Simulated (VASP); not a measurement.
# Si27PbC26 (a cell with a defect) in VASP: relaxation of the atoms with PBE

Aim: the relaxation of the atoms of Si27PbC26 (a cell with a defect) with PBE.

All numbers are computed with VASP 6.6.1; they aren't measurements. Logs are shortened: lines on timing, memory, paths and dates and some standing lists are left out, and cuts for length are marked.

### 1 The cell of the first run

The cell holds a defect, 54 atoms: a = 9.245 Å, b = 9.245 Å, c = 9.245 Å, α = 60.00°, β = 60.00°, γ = 60.00°.

### 2 Relaxation of the atoms, PBE

INCAR

```
SYSTEM = Si27PbC26
PREC = Accurate ; ENCUT = 520
EDIFF = 1E-7 ; ISMEAR = -1
SIGMA = 0.01 ; LREAL = Auto
LASPH = .True. ; NELM = 80
ALGO = Normal ; ISIF = 2
LWAVE = .False. ; LCHARG = .False.
GGA = PE ; IBRION = 2
NSW = 60 ; EDIFFG = -0.03
NELECT = 228.0 ; LUSENCCL = .False.
```

KPOINTS

```
Automatic mesh
0
Gamma
  3 3 3
  0 0 0
```

POSCAR

```
Si27PbC26
1.0
    0.0000000000      6.5370000000      6.5370000000
    6.5370000000      0.0000000000      6.5370000000
    6.5370000000      6.5370000000      0.0000000000
Si Pb C
27 1 26
Direct
    0.0000000000      0.0000000000      0.0000000000
    0.0000000000      0.0000000000      0.3333333333
    0.0000000000      0.0000000000      0.6666666667
    0.0000000000      0.3333333333      0.0000000000
    0.0000000000      0.3333333333      0.3333333333
    0.0000000000      0.3333333333      0.6666666667
    0.0000000000      0.6666666667      0.0000000000
    0.0000000000      0.6666666667      0.3333333333
    0.0000000000      0.6666666667      0.6666666667
    0.3333333333      0.0000000000      0.0000000000
    0.3333333333      0.0000000000      0.3333333333
    0.3333333333      0.0000000000      0.6666666667
    0.3333333333      0.3333333333      0.0000000000
    0.3333333333      0.3333333333      0.3333333333
    0.3333333333      0.3333333333      0.6666666667
    0.3333333333      0.6666666667      0.0000000000
    0.3333333333      0.6666666667      0.3333333333
    0.3333333333      0.6666666667      0.6666666667
    0.6666666667      0.0000000000      0.0000000000
    0.6666666667      0.0000000000      0.3333333333
    0.6666666667      0.0000000000      0.6666666667
    0.6666666667      0.3333333333      0.0000000000
    0.6666666667      0.3333333333      0.3333333333
    0.6666666667      0.3333333333      0.6666666667
    0.6666666667      0.6666666667      0.0000000000
    0.6666666667      0.6666666667      0.3333333333
    0.6666666667      0.6666666667      0.6666666667
    0.0833333333      0.0833333333      0.0833333333
    0.0833333333      0.0833333333      0.4166666667
    0.0833333333      0.0833333333      0.7500000000
    0.0833333333      0.4166666667      0.0833333333
    0.0833333333      0.4166666667      0.4166666667
    0.0833333333      0.4166666667      0.7500000000
    0.0833333333      0.7500000000      0.0833333333
    0.0833333333      0.7500000000      0.4166666667
    0.0833333333      0.7500000000      0.7500000000
    0.4166666667      0.0833333333      0.0833333333
    0.4166666667      0.0833333333      0.4166666667
    0.4166666667      0.0833333333      0.7500000000
    0.4166666667      0.4166666667      0.0833333333
    0.4166666667      0.4166666667      0.4166666667
    0.4166666667      0.4166666667      0.7500000000
    0.4166666667      0.7500000000      0.0833333333
    0.4166666667      0.7500000000      0.4166666667
    0.4166666667      0.7500000000      0.7500000000
    0.7500000000      0.0833333333      0.0833333333
    0.7500000000      0.0833333333      0.4166666667
    0.7500000000      0.0833333333      0.7500000000
    0.7500000000      0.4166666667      0.0833333333
    0.7500000000      0.4166666667      0.4166666667
    0.7500000000      0.4166666667      0.7500000000
    0.7500000000      0.7500000000      0.0833333333
    0.7500000000      0.7500000000      0.4166666667
    0.7500000000      0.7500000000      0.7500000000
```

Potentials or basis: VASP PAW PBE potentials, release 64 (Si, Pb_d, C).

Launch:

```console
$ cat potpaw_PBE.64/Si/POTCAR potpaw_PBE.64/Pb_d/POTCAR potpaw_PBE.64/C/POTCAR > POTCAR
$ mpirun -np 1 vasp_std > vasp.out
```

OUTCAR:

```text
SYSTEM = Si27PbC26
   PREC = Accurate
   ENCUT = 520
   EDIFF = 1E-7
   ISMEAR = -1
   LREAL = Auto
   LASPH = .True.
   NELM = 80
   ISIF = 2
   GGA = PE
   IBRION = 2
   NSW = 60
   EDIFFG = -0.03
   NELECT = 228.0

 ion  position               nearest neighbor table
   1  0.000  0.000  0.000-  28 1.89  30 1.89  34 1.89  46 1.89   7 3.08   8 3.08  10 3.08  12 3.08
                            16 3.08  19 3.08  20 3.08  22 3.08   2 3.08   3 3.08   4 3.08   6 3.08
   2  0.000  0.000  0.333-  28 1.89  29 1.89  35 1.89  47 1.89  10 3.08  11 3.08  17 3.08  20 3.08
                            23 3.08   1 3.08   4 3.08   5 3.08   8 3.08  21 3.08   9 3.08   3 3.08
   3  0.000  0.000  0.667-  30 1.89  29 1.89  36 1.89  48 1.89  12 3.08  18 3.08  19 3.08  21 3.08
                            24 3.08   1 3.08   6 3.08   7 3.08   9 3.08  11 3.08   5 3.08   2 3.08
   4  0.000  0.333  0.000-  28 1.89  31 1.89  33 1.89  49 1.89  10 3.08  13 3.08  15 3.08  22 3.08
                            23 3.08   1 3.08   2 3.08   5 3.08   6 3.08   9 3.08  25 3.08   7 3.08
   5  0.000  0.333  0.333-  29 1.89  31 1.89  50 1.89  32 1.89  14 3.08  23 3.08   2 3.08   4 3.08
                            11 3.08  13 3.08   3 3.08   7 3.08  24 3.08  26 3.08   6 3.08   8 3.08
   6  0.000  0.333  0.667-  30 1.89  32 1.89  33 1.89  51 1.89  15 3.08  22 3.08  24 3.08   1 3.08
                             3 3.08   4 3.08  12 3.08  14 3.08  27 3.08   8 3.08   9 3.08   5 3.08
   7  0.000  0.667  0.000-  34 1.89  31 1.89  36 1.89  52 1.89  16 3.08  18 3.08  19 3.08  25 3.08
                            26 3.08   1 3.08   3 3.08   8 3.08   9 3.08  13 3.08   5 3.08   4 3.08
   8  0.000  0.667  0.333-  32 1.89  34 1.89  35 1.89  53 1.89  17 3.08  20 3.08  26 3.08   1 3.08
                             2 3.08   7 3.08  16 3.08  14 3.08  27 3.08   5 3.08   9 3.08   6 3.08
   9  0.000  0.667  0.667-  36 1.89  35 1.89  33 1.89  54 1.89  25 3.08  27 3.08   3 3.08   7 3.08
[... 51 lines left out ...]
  41  0.417  0.417  0.417-  15 1.89  17 1.89  23 1.89  14 1.89
  42  0.417  0.417  0.750-  13 1.89  18 1.89  24 1.89  15 1.89
  43  0.417  0.750  0.083-  10 1.89  16 1.89  17 1.89  25 1.89  28 3.08
  44  0.417  0.750  0.417-  11 1.89  18 1.89  26 1.89  17 1.89
  45  0.417  0.750  0.750-  12 1.89  16 1.89  18 1.89  27 1.89
  46  0.750  0.083  0.083-  19 1.89   1 1.89  20 1.89  22 1.89  28 3.08
  47  0.750  0.083  0.417-   2 1.89  20 1.89  21 1.89  23 1.89  28 3.08
  48  0.750  0.083  0.750-  21 1.89  19 1.89   3 1.89  24 1.89
  49  0.750  0.417  0.083-   4 1.89  22 1.89  23 1.89  25 1.89  28 3.08
  50  0.750  0.417  0.417-   5 1.89  24 1.89  26 1.89  23 1.89
  51  0.750  0.417  0.750-   6 1.89  22 1.89  24 1.89  27 1.89
  52  0.750  0.750  0.083-  25 1.89  19 1.89   7 1.89  26 1.89
  53  0.750  0.750  0.417-   8 1.89  20 1.89  26 1.89  27 1.89
  54  0.750  0.750  0.750-  27 1.89  21 1.89  25 1.89   9 1.89

  LATTYP: Found a face centered cubic cell.
 ALAT       =    13.0740000000

  Lattice vectors:

 A1 = (   0.0000000000,   6.5370000000,   6.5370000000)
 A2 = (   6.5370000000,   0.0000000000,   6.5370000000)
 A3 = (   6.5370000000,   6.5370000000,   0.0000000000)

Analysis of symmetry for initial positions (statically):
=====================================================================
 Subroutine PRICEL returns:
 Original cell was already a primitive cell.

 Routine SETGRP: Setting up the symmetry group for a
 face centered cubic supercell.

 Subroutine GETGRP returns: Found 24 space group operations
 (whereof  6 operations were pure point group operations)
 out of a pool of 48 trial point group operations.

The static configuration has the point symmetry C_3v.
 The point group associated with its full space group is T_d .

Analysis of symmetry for dynamics (positions and initial velocities):
=====================================================================
 Subroutine PRICEL returns:
 Original cell was already a primitive cell.

 Routine SETGRP: Setting up the symmetry group for a
 face centered cubic supercell.

 Subroutine GETGRP returns: Found 24 space group operations
 (whereof  6 operations were pure point group operations)
 out of a pool of 48 trial point group operations.

The dynamic configuration has the point symmetry C_3v.
 The point group associated with its full space group is T_d .

 Subroutine INISYM returns: Found 24 space group operations
 (whereof  6 operations are pure point group operations),
 and found     1 'primitive' translations

----------------------------------------------------------------------------------------

                                     Primitive cell
[... 156 lines left out ...]
   k-points           NKPTS =      4   k-points in BZ     NKDIM =      4   number of bands    NBANDS=    142
   number of dos      NEDOS =    301   number of ions     NIONS =     54
   total plane-waves  NPLWV = 343000
   dimension x,y,z NGX =    70 NGY =   70 NGZ =   70
   dimension x,y,z NGXF=   140 NGYF=  140 NGZF=  140
   ions per type =              27   1  26
   NGX,Y,Z   is equivalent  to a cutoff of  12.59, 12.59, 12.59 a.u.
   NGXF,Y,Z  is equivalent  to a cutoff of  25.18, 25.18, 25.18 a.u.
 SYSTEM =  Si27PbC26
   PREC   = accura    normal or accurate (medium, high low for compatibility)
   ISTART =      0    job   : 0-new  1-cont  2-samecut
   ICHARG =      2    charge: 1-file 2-atom 10-const
   ISPIN  =      1    spin polarized calculation?
   LNONCOLLINEAR =      F non collinear calculations
   LSORBIT =      F    spin-orbit coupling
   LASPH  =      T    aspherical Exc in radial PAW
   ENCUT  =  520.0 eV  38.22 Ry    6.18 a.u.  17.19 17.19 17.19*2*pi/ulx,y,z
   NELM   =     80;   NELMIN=  2; NELMDL= -5     # of ELM steps
   EDIFF  = 0.1E-06   stopping-criterion for ELM
   LREAL  =      T    real-space projection
   EDIFFG = -.3E-01   stopping-criterion for IOM
   NSW    =     60    number of steps for IOM
   IBRION =      2    ionic relax: 0-MD 1-quasi-New 2-CG
   NFREE  =      1    steps in history (QN), initial steepest desc. (CG)
   ISIF   =      2    stress and relaxation
   ISYM   =      2    0-nonsym 1-usesym 2-fastsym
   POTIM  = 0.5000    time-step for ionic-motion
   TEBEG  =    0.0;   TEEND  =   0.0 temperature during run
   PSTRESS=    0.0 pullay stress
   NELECT =     228.0000    total number of electrons
   NUPDOWN=      -1.0000    fix difference up-down
   EMIN   =  10.00;   EMAX   =-10.00  energy-range for DOS
   EFERMI =   0.00;   METHOD = LEGACY
   ISMEAR =    -1;   SIGMA  =   0.01  broadening in eV -4-tet -1-fermi 0-gaus
   EFERMI_NEDOS =   21; number of points for ismear=-14 and -15
   IALGO  =     38    algorithm
   IMIX   =      4    mixing-type and parameters
     AMIX     =   0.40;   BMIX     =  1.00
     AMIX_MAG =   1.60;   BMIX_MAG =  1.00
  volume/ion in A,a.u.               =      10.35        69.82
  Fermi-wavevector in a.u.,A,eV,Ry     =   1.214315  2.294722 20.062613  1.474560
  Thomas-Fermi vector in A             =   2.349739
   LORBIT       =      0    0 simple, 1 ext, 2 COOP (PROOUT), +10 PAW based schemes
   GGA     = PE    functional components
   LHFCALC =     F    Hartree Fock is set to
   AEXX    =    0.0000 exact exchange contribution
   IVDW    =     0    specifies the selected vdW correction
   LEPSILON=     F    determine dielectric tensor
   LRPA    =     F    only Hartree local field effects (RPA)
 conjugate gradient relaxation of ions
 non-spin polarized calculation
  energy-cutoff  :      520.00
  volume of cell :      558.68
 maximum number of plane-waves:     15070
 NGX is ok and might be reduce to    70

--------------------------------------- Ionic step        1  -------------------------------------------

 number of electron     228.0000000 magnetization

 Free energy of the ion-electron system (eV)
  ---------------------------------------------------
  ext. energy  EPLUGINS =         0.00000000
  ---------------------------------------------------
  free energy    TOTEN  =      -354.69011294 eV

  energy without entropy =     -354.68184392  energy(sigma->0) =     -354.68597843

------------------------ aborting loop because EDIFF is reached ----------------------------------------

  FORCE on cell =-STRESS in cart. coord.  units (eV):
  Direction    XX          YY          ZZ          XY          YZ          ZX
  --------------------------------------------------------------------------------------
  -------------------------------------------------------------------------------------
  Total       97.4946248     97.4946248     97.4946248      0.0000000      0.0000000     -0.0000000
  in kB      279.5926846    279.5926846    279.5926846      0.0000000      0.0000000     -0.0000000
  external PRESSURE =     279.5926846 kB  Pullay stress =       0.0000000 kB
[... 245 lines left out ...]
  FREE ENERGIE OF THE ION-ELECTRON SYSTEM (eV)
  ---------------------------------------------------
  free  energy   TOTEN  =      -368.6631314469 eV

  energy  without entropy=     -368.6631306627  energy(sigma->0) =     -368.66313105

[... ionic steps 4 to 9 ...]

--------------------------------------- Ionic step       10  -------------------------------------------

 number of electron     228.0000000 magnetization

------------------------ aborting loop because EDIFF is reached ----------------------------------------
[... 171 lines left out ...]
--------------------------------------- Ionic step       12  -------------------------------------------

 number of electron     228.0000000 magnetization

 Free energy of the ion-electron system (eV)
  ---------------------------------------------------
  ext. energy  EPLUGINS =         0.00000000
  ---------------------------------------------------
  free energy    TOTEN  =      -369.55755217 eV

  energy without entropy =     -369.55749003  energy(sigma->0) =     -369.55752110

 E-fermi :  10.6955     XC(G=0): -11.5437

 val. band max:       10.6449535587   @ k =   0.0000   0.0000   0.0000
 cond. band min:      10.7570440615   @ k =   0.0000   0.0000   0.0000
 fundamental gap:      0.1120905028
 Fermi energy:        10.6954853785

 k-point     1 :       0.0000    0.0000    0.0000
  band No.  band energies     occupation
      1      -7.1240      2.00000
      2      -6.9864      2.00000
      3      -6.9864      2.00000
      4      -6.9864      2.00000
      5      -6.7117      2.00000
      6      -6.7117      2.00000
[... 505 lines left out ...]
    125      13.3456      0.00000
    126      13.4875      0.00000
 [bands above 126 left out]

------------------------ aborting loop because EDIFF is reached ----------------------------------------

  FORCE on cell =-STRESS in cart. coord.  units (eV):
  Direction    XX          YY          ZZ          XY          YZ          ZX
  --------------------------------------------------------------------------------------
  -------------------------------------------------------------------------------------
  Total       67.9895065     67.9895065     67.9895065      0.0000000      0.0000000     -0.0000000
  in kB      194.9786328    194.9786328    194.9786328      0.0000000      0.0000000     -0.0000000
  external PRESSURE =     194.9786328 kB  Pullay stress =       0.0000000 kB
[... 69 lines left out ...]
  FREE ENERGIE OF THE ION-ELECTRON SYSTEM (eV)
  ---------------------------------------------------
  free  energy   TOTEN  =      -369.5575521709 eV

  energy  without entropy=     -369.5574900326  energy(sigma->0) =     -369.55752110

 reached required accuracy - stopping structural energy minimisation
```

Run time: 18 min. Hardware: 1 × NVIDIA H100 80GB with 1 thread of Intel Xeon Platinum 8481C at 2.70GHz (Sapphire Rapids), shared host; peak memory 1.6 GiB.

Results:

```
Free energy                  : -369.5576 eV
Energy gained by relaxing    : 275.3 meV/atom
Ionic steps                  : 12
Largest force after relaxing : 0.007 eV/Å
```

Forces on the atoms (eV/Å):
```
Si  -0.002 -0.002 -0.002
Si   0.002  0.002 -0.002
Si   0.000  0.000 -0.002
Si   0.002 -0.002  0.002
Si   0.001  0.000  0.000
Si   0.000 -0.001  0.000
Si   0.000 -0.002  0.000
Si   0.000  0.000 -0.001
Si   0.002  0.000  0.000
Si  -0.002  0.002  0.002
Si   0.000  0.001  0.000
Si  -0.001  0.000  0.000
Si   0.000  0.000  0.001
Si   0.000  0.000  0.000
Si   0.000  0.000  0.001
Si  -0.001  0.000  0.000
Si   0.000  0.001  0.000
Si  -0.001  0.001  0.001
Si  -0.002  0.000  0.000
Si   0.000  0.000 -0.001
Si   0.000  0.002  0.000
Si   0.000 -0.001  0.000
Si   0.001  0.000  0.000
Si   0.001 -0.001  0.001
Si   0.000  0.000  0.002
Si   0.001  0.001 -0.001
Si  -0.001 -0.001 -0.001
Pb   0.000  0.000  0.000
C   -0.002 -0.002  0.000
C    0.002  0.002  0.000
C   -0.002  0.000 -0.002
C    0.002 -0.002 -0.002
C    0.000  0.002 -0.002
C    0.002  0.000  0.002
C    0.000 -0.002  0.002
C   -0.003  0.003  0.003
C    0.000 -0.002 -0.002
C   -0.002  0.002 -0.002
C    0.002  0.000 -0.002
C   -0.002 -0.002  0.002
C    0.002  0.002  0.002
C    0.000  0.000 -0.007
C    0.002 -0.002  0.000
C    0.000 -0.007  0.000
C    0.007  0.000  0.000
C    0.000  0.002  0.002
C   -0.002  0.000  0.002
C    0.003 -0.003  0.003
C   -0.002  0.002  0.000
C   -0.007  0.000  0.000
C    0.000  0.007  0.000
C    0.003  0.003 -0.003
C    0.000  0.000  0.007
C   -0.003 -0.003 -0.003
```

The path:
```
step  energy change (eV)  largest force (eV/Å)  pressure (GPa)
   1              0.0000               21.9884           27.96
   2             -8.9389                4.7250           19.35
   3            -13.9730                2.0450           19.50
   4            -14.0011                2.0372           19.59
   5            -14.0388                1.9967           19.93
   6            -14.7021                0.7077           19.63
   7            -14.8086                0.4094           19.59
   8            -14.8627                0.1141           19.54
   9            -14.8640                0.1339           19.54
  10            -14.8670                0.0341           19.49
  11            -14.8671                0.0340           19.50
  12            -14.8674                0.0073           19.50
```

Final structure:
```
CELL_PARAMETERS angstrom
0.00000 6.53700 6.53700
6.53700 0.00000 6.53700
6.53700 6.53700 0.00000
ATOMIC_POSITIONS crystal
Si 0.98005 0.98005 0.98005
Si 0.98005 0.98005 0.39318
Si 0.99968 0.99968 0.66698
Si 0.98005 0.39318 0.98005
Si 0.00082 0.33333 0.33333
Si 0.00082 0.33333 0.66586
Si 0.99968 0.66698 0.99968
Si 0.00082 0.66586 0.33333
Si 0.99968 0.66698 0.66698
Si 0.39318 0.98005 0.98005
Si 0.33333 0.00082 0.33333
Si 0.33333 0.00082 0.66586
Si 0.33333 0.33333 0.00082
Si 0.33333 0.33333 0.33333
Si 0.33333 0.33333 0.66586
Si 0.33333 0.66586 0.00082
Si 0.33333 0.66586 0.33333
Si 0.33341 0.66664 0.66664
Si 0.66698 0.99968 0.99968
Si 0.66586 0.00082 0.33333
Si 0.66698 0.99968 0.66698
Si 0.66586 0.33333 0.00082
Si 0.66586 0.33333 0.33333
Si 0.66664 0.33341 0.66664
Si 0.66698 0.66698 0.99968
Si 0.66664 0.66664 0.33341
Si 0.66664 0.66664 0.66664
Pb 0.08333 0.08333 0.08333
C 0.08498 0.08498 0.42305
C 0.08498 0.08498 0.74032
C 0.08498 0.42305 0.08498
C 0.08297 0.41679 0.41679
C 0.08498 0.42305 0.74032
C 0.08498 0.74032 0.08498
C 0.08498 0.74032 0.42305
C 0.08487 0.74949 0.74949
C 0.42305 0.08498 0.08498
C 0.41679 0.08297 0.41679
C 0.42305 0.08498 0.74032
C 0.41679 0.41679 0.08297
C 0.41679 0.41679 0.41679
C 0.41643 0.41643 0.75024
C 0.42305 0.74032 0.08498
C 0.41643 0.75024 0.41643
C 0.41643 0.75024 0.75024
C 0.74032 0.08498 0.08498
C 0.74032 0.08498 0.42305
C 0.74949 0.08487 0.74949
C 0.74032 0.42305 0.08498
C 0.75024 0.41643 0.41643
C 0.75024 0.41643 0.75024
C 0.74949 0.74949 0.08487
C 0.75024 0.75024 0.41643
C 0.74949 0.74949 0.74949
```

Levels at points of the mesh, in eV from the Fermi level:
```tsv
k point	band 110	band 111	band 112	band 113	band 114	band 115	band 116	band 117	band 118	band 119
(0.00, 0.00, 0.00)	-2.54	-0.62	-0.62	-0.62	-0.05	0.06	0.06	0.06	0.59	0.59
```

Caveat: the cell carries a net charge on a neutralising background, which shifts energy and pressure; the cell is charged against a uniform background, so pressure and absolute levels hang on convention; spin-orbit coupling is left out, which moves the levels of the heavy elements.
